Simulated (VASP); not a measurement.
Here is a VASP 6.6.1 calculation.

File INCAR:

```
SYSTEM = TaC
PREC = Accurate ; ENCUT = 600
EDIFF = 1E-6 ; ISMEAR = -1
SIGMA = 0.05 ; LREAL = .FALSE.
LASPH = .TRUE. ; NELM = 120
ALGO = Normal ; ISIF = 2
LWAVE = .FALSE. ; LCHARG = .FALSE.
NBANDS = 14 ; GGA_COMPAT = .FALSE.
```

Contents of KPOINTS:

```
regular mesh
0
G
  10 10 10
  0 0 0
```

File POSCAR:

```
TaC
1.0
    0.0000000000      2.1776199197      2.1776199197
    2.1776199197      0.0000000000      2.1776199197
    2.1776199197      2.1776199197      0.0000000000
Ta C
1 1
Direct
    0.0000000000      0.0000000000      0.0000000000
    0.5000000000      0.5000000000      0.5000000000
```

Potentials or basis: VASP PAW LDA potentials, release 64 (Ta_pv, C).

The run is started by

```bash
$ cat potpaw_LDA.64/Ta_pv/POTCAR potpaw_LDA.64/C/POTCAR > POTCAR
$ mpirun -np 1 vasp_std > vasp.out
```

Question: What does it give for the band gap on the k mesh?

Answer: Zero (an odd number of electrons rules out a gap without spin polarisation).

Question: Estimate the pressure.

Answer: 17.6 GPa.

Caveat: the cell stands under pressure; spin-orbit coupling is left out, which moves the levels of the heavy elements.

The LDA single point behind this (2 atoms in its input) took 23 s on one MPI rank of Intel Xeon Platinum 8375C (Ice Lake). The host was shared with other jobs, which can slow a run.
